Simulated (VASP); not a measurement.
Wanted: the native input for a VASP 6.6.1 run.

```yaml
Task: single point
Functional: PBE
Potentials_or_basis: VASP PAW PBE potentials, release 64 (Mo_sv)
Cutoff: 400 eV
k_mesh: 12 × 12 × 1
Occupations: methfessel-paxton, width 0.1 eV
Spin: no spin polarisation
Dipole_correction: yes
Further_INCAR_settings: ALGO = Normal; EDIFF = 1e-06; NBANDS = 28; NELMDL = -8
```

The structure of Mo lies in POSCAR:

```
Mo
1.0
    3.1228099924      0.0000000000      0.0000000000
    0.0000000000      3.1228099924      0.0000000000
    0.0000000000      0.0000000000     21.8583141267
Mo
3
Direct
    0.5000000000      0.5000000000      0.5709932190
    0.0000000000      0.0000000000      0.6437600754
    0.5000000000      0.5000000000      0.7104944282
```

The input as run:

INCAR

```
PREC = Accurate
ENCUT = 400
EDIFF = 1E-6
ISMEAR = 1
SIGMA = 0.1
LREAL = F
LASPH = T
NELM = 120
ALGO = Normal
ISIF = 2
LWAVE = F
LCHARG = F
LDIPOL = T
IDIPOL = 3
DIPOL = 0.5 0.5 0.642
GGA = PE
NBANDS = 28
GGA_COMPAT = F
NELMDL = -8
```

KPOINTS

```
regular mesh
0
Gamma
  12 12 1
```

Potentials or basis: VASP PAW PBE potentials, release 64 (Mo_sv).

Run with:

```console
$ cat potpaw_PBE.64/Mo_sv/POTCAR > POTCAR
$ mpirun -np 1 vasp_std > vasp.out
```

Results of the run:

| Quantity | Value |
| --- | --- |
| Largest force | 0.604 eV/Å |
| Band gap on the k mesh | zero (bands 21 and 22 overlap by 1.36 eV) |

Wall time 4.9 min on 1 thread of Intel Xeon 8259CL (shared host), peak memory 0.27 GiB.
